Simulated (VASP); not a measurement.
# TePdO in VASP: notebook

Aim: see how the results for TePdO move with the level of theory and the settings. Levels: PBE, r2SCAN. Tasks: single point.

All numbers are computed with VASP 6.6.1; they aren't measurements. Logs are shortened: lines on timing, memory, paths and dates and some standing lists are left out, and cuts for length are marked.

## (1) The cell of the first run

The cell holds a slab with vacuum, 3 atoms: a = 3.583 Å, b = 3.583 Å, c = 29.603 Å, α = 90.00°, β = 90.00°, γ = 120.00°.

## (2) Single point, PBE

Input file INCAR:

```
ALGO     = Normal         # electronic algorithm
DIPOL    = 0.5 0.5 0.304
EDIFF    = 1E-7           # SCF threshold, eV
ENCUT    = 520            # plane-wave cutoff, eV
GGA      = PE             # functional
IDIPOL   = 3            
ISIF     = 2              # what is computed and relaxed
ISMEAR   = -1             # smearing method
LASPH    = True           # aspherical terms in the spheres
LCHARG   = False          # write CHGCAR
LDIPOL   = True         
LREAL    = False          # projectors in reciprocal space
LWAVE    = False          # write WAVECAR
NBANDS   = 18             # bands
NELM     = 100            # most SCF steps
PREC     = Accurate       # precision mode
SIGMA    = 0.02           # smearing width, eV
```

Input file KPOINTS:

```
k-points
0
Gamma
  12 12 1
```

Input file POSCAR:

```
TePdO
1.0
    3.5829990522      0.0000000000      0.0000000000
   -1.7914995261      3.1029682010      0.0000000000
    0.0000000000      0.0000000000     29.6027251312
Pd O Te
1 1 1
Direct
    0.0000000000      0.0000000000      0.3109476044
    0.3333333333      0.6666666667      0.3393902454
    0.6666666667      0.3333333333      0.2617403417
```

Potentials or basis: VASP PAW PBE potentials, release 64 (Pd, O, Te).

Run with:

```bash
> cat potpaw_PBE.64/Pd/POTCAR potpaw_PBE.64/O/POTCAR potpaw_PBE.64/Te/POTCAR > POTCAR
> mpirun -np 1 vasp_std > vasp.out
```

OUTCAR:

```text
EDIFF = 1E-7
   ENCUT = 520
   GGA = PE
   ISIF = 2
   ISMEAR = -1
   LASPH = True
   LREAL = False
   NELM = 100
   PREC = Accurate

 ion  position               nearest neighbor table
   1  0.000  0.000  0.311-   2 2.23   2 2.23   2 2.23   3 2.53   3 2.53   3 2.53
   2  0.333  0.667  0.339-   1 2.23   1 2.23   1 2.23
   3  0.667  0.333  0.262-   1 2.53   1 2.53   1 2.53

  LATTYP: Found a hexagonal cell.
 ALAT       =     3.5829990522
 C/A-ratio  =     8.2619963611

  Lattice vectors:

 A1 = (   3.5829990522,   0.0000000000,   0.0000000000)
 A2 = (  -1.7914995261,   3.1029682010,   0.0000000000)
 A3 = (   0.0000000000,   0.0000000000,  29.6027251312)

Analysis of symmetry for initial positions (statically):
=====================================================================
 Subroutine PRICEL returns:
 Original cell was already a primitive cell.

 Routine SETGRP: Setting up the symmetry group for a
 hexagonal supercell.

 Subroutine GETGRP returns: Found  6 space group operations
 (whereof  6 operations were pure point group operations)
 out of a pool of 24 trial point group operations.

The static configuration has the point symmetry C_3v.

Analysis of symmetry for dynamics (positions and initial velocities):
=====================================================================
 Subroutine PRICEL returns:
 Original cell was already a primitive cell.

 Routine SETGRP: Setting up the symmetry group for a
 hexagonal supercell.

 Subroutine GETGRP returns: Found  6 space group operations
 (whereof  6 operations were pure point group operations)
 out of a pool of 24 trial point group operations.

The dynamic configuration has the point symmetry C_3v.

 Subroutine INISYM returns: Found  6 space group operations
 (whereof  6 operations are pure point group operations),
 and found     1 'primitive' translations

----------------------------------------------------------------------------------------

                                     Primitive cell

  volume of cell :     329.1211

  direct lattice vectors                    reciprocal lattice vectors
     3.582999052  0.000000000  0.000000000     0.279095804  0.161136037  0.000000000
    -1.791499526  3.102968201  0.000000000     0.000000000  0.322272075  0.000000000
     0.000000000  0.000000000 29.602725131     0.000000000  0.000000000  0.033780674

  length of vectors
     3.582999052  3.582999052 29.602725131     0.322272075  0.322272075  0.033780674

  position of ions in fractional coordinates (direct lattice)
     0.000000000  0.000000000  0.310947604
     0.333333333  0.666666667  0.339390245
     0.666666667  0.333333333  0.261740342

  ion indices of the primitive-cell ions
   primitive index   ion index
                 1           1
                 2           2
                 3           3

----------------------------------------------------------------------------------------

 KPOINTS: k-points

Automatic generation of k-mesh.
 Grid dimensions read from file:
 generate k-points for:   12   12    1

 Generating k-lattice:

  Cartesian coordinates                     Fractional coordinates (reciprocal lattice)
     0.023257984  0.013428003  0.000000000     0.083333333  0.000000000  0.000000000
     0.000000000  0.026856006  0.000000000     0.000000000  0.083333333  0.000000000
     0.000000000  0.000000000  0.033780674     0.000000000  0.000000000  1.000000000

  Length of vectors
     0.026856006  0.026856006  0.033780674

  Shift w.r.t. Gamma in fractional coordinates (k-lattice)
     0.000000000  0.000000000  0.000000000

 Subroutine IBZKPT returns following result:
 ===========================================

 Found     19 irreducible k-points:

 Following reciprocal coordinates:
            Coordinates               Weight
  0.000000  0.000000  0.000000      1.000000
  0.083333 -0.000000  0.000000      6.000000
  0.166667 -0.000000  0.000000      6.000000
  0.250000  0.000000  0.000000      6.000000
  0.333333 -0.000000  0.000000      6.000000
  0.416667  0.000000  0.000000      6.000000
[... 11 lines left out ...]
  0.333333  0.250000  0.000000     12.000000
  0.333333  0.333333  0.000000      2.000000
   k-points           NKPTS =     19   k-points in BZ     NKDIM =     19   number of bands    NBANDS=     18
   number of dos      NEDOS =    301   number of ions     NIONS =      3
   total plane-waves  NPLWV = 175616
   dimension x,y,z NGX =    28 NGY =   28 NGZ =  224
   dimension x,y,z NGXF=    56 NGYF=   56 NGZF=  448
   ions per type =               1   1   1
   NGX,Y,Z   is equivalent  to a cutoff of  12.99, 12.99, 12.58 a.u.
   NGXF,Y,Z  is equivalent  to a cutoff of  25.98, 25.98, 25.16 a.u.
 SYSTEM =  unknown system
   PREC   = accura    normal or accurate (medium, high low for compatibility)
   ISTART =      0    job   : 0-new  1-cont  2-samecut
   ICHARG =      2    charge: 1-file 2-atom 10-const
   ISPIN  =      1    spin polarized calculation?
   LNONCOLLINEAR =      F non collinear calculations
   LSORBIT =      F    spin-orbit coupling
   LASPH  =      T    aspherical Exc in radial PAW
   ENCUT  =  520.0 eV  38.22 Ry    6.18 a.u.   6.66  6.66 55.04*2*pi/ulx,y,z
   NELM   =    100;   NELMIN=  2; NELMDL= -5     # of ELM steps
   EDIFF  = 0.1E-06   stopping-criterion for ELM
   LREAL  =      F    real-space projection
   EDIFFG = 0.1E-05   stopping-criterion for IOM
   NSW    =      0    number of steps for IOM
   IBRION =     -1    ionic relax: 0-MD 1-quasi-New 2-CG
   NFREE  =      0    steps in history (QN), initial steepest desc. (CG)
   ISIF   =      2    stress and relaxation
   ISYM   =      2    0-nonsym 1-usesym 2-fastsym
   POTIM  = 0.5000    time-step for ionic-motion
   TEBEG  =    0.0;   TEEND  =   0.0 temperature during run
   PSTRESS=    0.0 pullay stress
   NELECT =      22.0000    total number of electrons
   NUPDOWN=      -1.0000    fix difference up-down
   EMIN   =  10.00;   EMAX   =-10.00  energy-range for DOS
   EFERMI =   0.00;   METHOD = LEGACY
   ISMEAR =    -1;   SIGMA  =   0.02  broadening in eV -4-tet -1-fermi 0-gaus
   EFERMI_NEDOS =   21; number of points for ismear=-14 and -15
   IALGO  =     38    algorithm
   IMIX   =      4    mixing-type and parameters
     AMIX     =   0.40;   BMIX     =  1.00
     AMIX_MAG =   1.60;   BMIX_MAG =  1.00
  volume/ion in A,a.u.               =     109.71       740.34
  Fermi-wavevector in a.u.,A,eV,Ry     =   0.664401  1.255536  6.006008  0.441429
  Thomas-Fermi vector in A             =   1.738078
   LORBIT       =      0    0 simple, 1 ext, 2 COOP (PROOUT), +10 PAW based schemes
   GGA     = PE    functional components
   LHFCALC =     F    Hartree Fock is set to
   AEXX    =    0.0000 exact exchange contribution
   IVDW    =     0    specifies the selected vdW correction
   LEPSILON=     F    determine dielectric tensor
   LRPA    =     F    only Hartree local field effects (RPA)
 non-spin polarized calculation
  energy-cutoff  :      520.00
  volume of cell :      329.12
 maximum number of plane-waves:      8949
 NGX is ok and might be reduce to    28
   NGX = 13   NGY = 13   NGZ =111

 number of electron      22.0000002 magnetization

 dipolmoment           0.000000      0.000000      0.184630 electrons x Angstroem

 Free energy of the ion-electron system (eV)
  ---------------------------------------------------
  ext. energy  EPLUGINS =         0.00000000
  ---------------------------------------------------
  free energy    TOTEN  =       -13.29651666 eV

  energy without entropy =      -13.29347074  energy(sigma->0) =      -13.29499370

 E-fermi :  -3.8386     XC(G=0):  -2.1488

 val. band max:       -3.8515279964   @ k =   0.1667   0.1667   0.0000
 cond. band min:      -3.7898144982   @ k =   0.3333   0.2500   0.0000
 fundamental gap:      0.0617134982
 Fermi energy:        -3.8386104010

 k-point     1 :       0.0000    0.0000    0.0000
  band No.  band energies     occupation
      1     -20.5323      2.00000
      2     -16.4437      2.00000
      3      -8.8779      2.00000
      4      -8.8779      2.00000
      5      -8.6679      2.00000
      6      -6.8310      2.00000
[... 10 lines left out ...]
     17       2.0324      0.00000
     18       2.9896      0.00000

 k-point     2 :       0.0833   -0.0000    0.0000
  band No.  band energies     occupation
      1     -20.5120      2.00000
      2     -16.3880      2.00000
      3      -9.0278      2.00000
      4      -8.8298      2.00000
      5      -8.4388      2.00000
      6      -6.9094      2.00000
[... 10 lines left out ...]
     17       2.1587      0.00000
     18       3.0865      0.00000

 k-point     3 :       0.1667   -0.0000    0.0000
  band No.  band energies     occupation
      1     -20.4581      2.00000
      2     -16.2220      2.00000
      3      -9.1315      2.00000
      4      -8.6977      2.00000
      5      -8.1390      2.00000
      6      -7.1484      2.00000
[... 10 lines left out ...]
     17       2.4943      0.00000
     18       3.3138      0.00000

 k-point     4 :       0.2500    0.0000    0.0000
  band No.  band energies     occupation
      1     -20.3886      2.00000
      2     -15.9545      2.00000
      3      -9.1176      2.00000
      4      -8.5248      2.00000
      5      -8.1486      2.00000
      6      -7.3262      2.00000
[... 10 lines left out ...]
     17       2.6348      0.00000
     18       3.0611      0.00000

 k-point     5 :       0.3333   -0.0000    0.0000
  band No.  band energies     occupation
      1     -20.3241      2.00000
      2     -15.6216      2.00000
      3      -9.1964      2.00000
      4      -8.5008      2.00000
      5      -8.3856      2.00000
      6      -7.1196      2.00000
[... 10 lines left out ...]
     17       2.8334      0.00000
     18       3.2847      0.00000

 k-point     6 :       0.4167    0.0000    0.0000
  band No.  band energies     occupation
      1     -20.2803      2.00000
      2     -15.3154      2.00000
      3      -9.6609      2.00000
      4      -8.3694      2.00000
      5      -8.3267      2.00000
      6      -6.8906      2.00000
[... 10 lines left out ...]
     17       3.5354      0.00000
     18       4.2247      0.00000

 k-point     7 :       0.5000    0.0000    0.0000
  band No.  band energies     occupation
      1     -20.2650      2.00000
      2     -15.1840      2.00000
      3      -9.8958      2.00000
      4      -8.3164      2.00000
      5      -8.2151      2.00000
      6      -6.8227      2.00000
[... 10 lines left out ...]
     17       4.1090      0.00000
     18       4.6916      0.00000

 k-point     8 :       0.0833    0.0833    0.0000
  band No.  band energies     occupation
      1     -20.4749      2.00000
      2     -16.2770      2.00000
      3      -9.1155      2.00000
      4      -8.7404      2.00000
      5      -8.2096      2.00000
      6      -7.0378      2.00000
[... 10 lines left out ...]
     17       2.3973      0.00000
     18       3.2751      0.00000
[... 124 lines left out ...]
     17       3.5787      0.00000
     18       4.1122      0.00000

 k-point    15 :       0.3333    0.1667    0.0000
  band No.  band energies     occupation
      1     -20.2672      2.00000
      2     -15.2014      2.00000
      3      -9.5211      2.00000
      4      -8.3231      2.00000
      5      -8.1885      2.00000
      6      -7.4997      2.00000
[... 10 lines left out ...]
     17       3.9830      0.00000
     18       4.5404      0.00000

 k-point    16 :       0.4167    0.1667    0.0000
  band No.  band energies     occupation
      1     -20.2547      2.00000
      2     -15.0823      2.00000
      3      -9.7014      2.00000
      4      -8.3758      2.00000
      5      -8.0227      2.00000
      6      -7.3608      2.00000
[... 10 lines left out ...]
     17       4.3766      0.00000
     18       4.7870      0.00000

 k-point    17 :       0.2500    0.2500    0.0000
  band No.  band energies     occupation
      1     -20.2680      2.00000
      2     -15.2071      2.00000
      3      -9.3540      2.00000
      4      -8.2707      2.00000
      5      -8.1654      2.00000
      6      -7.8209      2.00000
[... 10 lines left out ...]
     17       3.8781      0.00000
     18       4.4398      0.00000

 k-point    18 :       0.3333    0.2500    0.0000
  band No.  band energies     occupation
      1     -20.2489      2.00000
      2     -15.0217      2.00000
      3      -9.4915      2.00000
      4      -8.5031      2.00000
      5      -7.9094      2.00000
      6      -7.6342      2.00000
[... 10 lines left out ...]
     17       4.7962      0.00000
     18       5.1378      0.00000

 k-point    19 :       0.3333    0.3333    0.0000
  band No.  band energies     occupation
      1     -20.2425      2.00000
      2     -14.9517      2.00000
      3      -9.4094      2.00000
      4      -8.6849      2.00000
      5      -7.8520      2.00000
      6      -7.4743      2.00000
[... 10 lines left out ...]
     17       5.1420      0.00000
     18       5.6280      0.00000

------------------------ aborting loop because EDIFF is reached ----------------------------------------

 vacuum level on the upper side and lower side of the slab       (xc-potential included)         1.451        -1.488

  FORCE on cell =-STRESS in cart. coord.  units (eV):
  Direction    XX          YY          ZZ          XY          YZ          ZX
  --------------------------------------------------------------------------------------
  -------------------------------------------------------------------------------------
  Total        0.9989798      0.9989798      0.5580985      0.0000000      0.0000000      0.0000000
  in kB        4.8630817      4.8630817      2.7168506      0.0000000      0.0000000      0.0000000
  external PRESSURE =       4.1476713 kB  Pullay stress =       0.0000000 kB

 VOLUME and BASIS-vectors are now :
 -----------------------------------------------------------------------------
  energy-cutoff  :      520.00
  volume of cell :      329.12
      direct lattice vectors                 reciprocal lattice vectors
     3.582999052  0.000000000  0.000000000     0.279095804  0.161136037  0.000000000
    -1.791499526  3.102968201  0.000000000     0.000000000  0.322272075  0.000000000
     0.000000000  0.000000000 29.602725131     0.000000000  0.000000000  0.033780674

 POSITION                                       TOTAL-FORCE (eV/Angst)
 -----------------------------------------------------------------------------------
      0.00000      0.00000      9.20490        -0.000000      0.000000      0.162235
     -0.00000      2.06865     10.04688        -0.000000     -0.000000      0.149666
      1.79150      1.03432      7.74823         0.000000      0.000000     -0.311901
 -----------------------------------------------------------------------------------
    total drift:                               -0.000001      0.000000      0.000204

  FREE ENERGIE OF THE ION-ELECTRON SYSTEM (eV)
  ---------------------------------------------------
  free  energy   TOTEN  =       -13.2965166582 eV

  energy  without entropy=      -13.2934707393  energy(sigma->0) =      -13.29499370

 vacuum level on the upper side and lower side of the slab         3.502         0.499
```

Wall time 3.6 min (1 thread of Intel Xeon Platinum 8375C at 2.90GHz (Ice Lake), shared host); peak memory 0.5 GiB.

What came out:

```yaml
Free_energy: -13.2965 eV
Largest_force: 0.312 eV/Å
Band_gap_on_the_k_mesh: zero (bands 11 and 12 overlap by 0.12 eV)
```

Forces on the atoms (eV/Å):
```
Pd   0.000  0.000  0.162
O    0.000  0.000  0.150
Te   0.000  0.000 -0.312
```

Levels at points of the mesh, in eV from the Fermi level:
| k point | band 9 | band 10 | band 11 | band 12 | band 13 | band 14 |
| --- | --- | --- | --- | --- | --- | --- |
| (0.00, 0.00, 0.00) | -0.37 | -0.22 | -0.22 | 2.76 | 2.76 | 3.62 |
| (0.50, 0.00, 0.00) | -2.06 | -1.72 | -0.71 | 1.30 | 2.01 | 4.67 |

Caveat: spin-orbit coupling is left out, which moves the levels of the heavy elements.

## (3) Single point, r2SCAN

POSCAR is that of step 2.

Input file INCAR.step1:

```
PREC = Accurate ; ENCUT = 520
ISMEAR = -1 ; SIGMA = 0.02
LREAL = F ; LASPH = T
NELM = 60 ; LDIPOL = T
IDIPOL = 3 ; DIPOL = 0.5 0.5 0.304
NBANDS = 18 ; GGA = PE
ALGO = Normal ; EDIFF = 1E-4
LWAVE = T ; LCHARG = F
```

Input file INCAR.step2:

```
PREC = Accurate ; ENCUT = 520
EDIFF = 1E-7 ; ISMEAR = -1
SIGMA = 0.02 ; LREAL = F
LASPH = T ; NELM = 60
ALGO = Normal ; ISIF = 2
LWAVE = F ; LCHARG = T
LDIPOL = T ; IDIPOL = 3
DIPOL = 0.5 0.5 0.304 ; METAGGA = R2SCAN
LMIXTAU = T ; LELF = T
LVHAR = T ; LVACPOTAV = T
NBANDS = 18 ; ISTART = 1
```

Input file KPOINTS:

```
regular mesh
0
Gamma
  12 12 1
```

Potentials or basis: VASP PAW PBE potentials, release 64 (Pd, O, Te).

Run with:

```bash
> cat potpaw_PBE.64/Pd/POTCAR potpaw_PBE.64/O/POTCAR potpaw_PBE.64/Te/POTCAR > POTCAR
> cp INCAR.step1 INCAR
> mpirun -np 1 vasp_std > vasp.out
> cp INCAR.step2 INCAR
> mpirun -np 1 vasp_std > vasp.out
```

Wall time 14 min (1 thread of Intel Xeon Platinum 8375C at 2.90GHz (Ice Lake), shared host); peak memory 0.55 GiB.

Results (log left out):

| Property | Result |
| --- | --- |
| Free energy | -54.2835 eV |
| Largest force | 0.017 eV/Å |
| Band gap on the k mesh | zero (bands 11 and 12 overlap by 0.04 eV) |

Forces on the atoms (eV/Å):
```
Pd   0.000  0.000 -0.017
O    0.000  0.000  0.009
Te   0.000  0.000  0.008
```

Levels at points of the mesh, in eV from the Fermi level:
```csv
k point,band 9,band 10,band 11,band 12,band 13,band 14
"(0.00, 0.00, 0.00)",-0.37,-0.22,-0.22,2.90,2.90,4.16
"(0.50, 0.00, 0.00)",-2.20,-1.79,-0.72,1.42,2.14,5.09
```

Caveat: the PAW data sets were made with another functional, which shifts forces and pressure a little; spin-orbit coupling is left out, which moves the levels of the heavy elements.
